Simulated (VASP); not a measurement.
Input of a VASP 6.6.1 run:

INCAR

```
PREC = Accurate ; ENCUT = 520
EDIFF = 1E-6 ; ISMEAR = -1
SIGMA = 0.05 ; LREAL = False
LASPH = True ; NELM = 60
ALGO = Normal ; ISIF = 2
LWAVE = False ; LCHARG = False
GGA = PE ; NBANDS = 27
```

Contents of KPOINTS:

```
regular mesh
0
Gamma
  8 8 8
```

File POSCAR:

```
InSe
1.0
    2.0435032647      1.1798171600      9.2492340074
   -2.0435032647      1.1798171600      9.2492340074
    0.0000000000     -2.3596343199      9.2492340074
In Se
2 2
Direct
    0.8934331886      0.8934331886      0.8934331886
   -0.0047636459     -0.0047636459     -0.0047636459
    0.1808763913      0.1808763913      0.1808763913
    0.3744540659      0.3744540659      0.3744540659
```

Potentials or basis: VASP PAW PBE potentials, release 64 (In_d, Se).

Run with:

```bash
$ cat potpaw_PBE.64/In_d/POTCAR potpaw_PBE.64/Se/POTCAR > POTCAR
$ mpirun -np 1 vasp_std > vasp.out
```

Q: Predict the pressure.

A: 0.0 GPa.

Q: Estimate the largest force.

A: 0.012 eV/Å.

Forces in eV/Å, atoms in the order of the input:
```
In   0.000  0.000  0.008
In   0.000  0.000 -0.009
Se   0.000  0.000 -0.012
Se   0.000  0.000  0.012
```

Caveat: spin-orbit coupling is left out, which moves the levels of the heavy elements.

**The experiment to reproduce.**

From “The Interaction of Hydrogen with the van der Waals Crystal γ-InSe”, 2020, pmc:7321205, for a bulk crystal of InSe at 300 K: band gap 1.25 eV.

Measured gap of InSe: 1.25 eV (300 K; “The Interaction of Hydrogen with the van der Waals Crystal γ-InSe”, 2020, pmc:7321205). This calculation gives 0.73 eV (-0.52 eV). Spin-orbit coupling on In, Se is left out. The value is that of PBE on a finite k mesh, which can miss the band edges, without temperature or zero-point motion. Semilocal functionals fall short of measured gaps as a rule.

The PBE single point behind this (4 atoms in its input) needed 18 min (wall time) on one MPI rank of Intel Xeon Platinum 8259CL (Skylake/Cascade Lake). The host was shared with other jobs, which can slow a run.
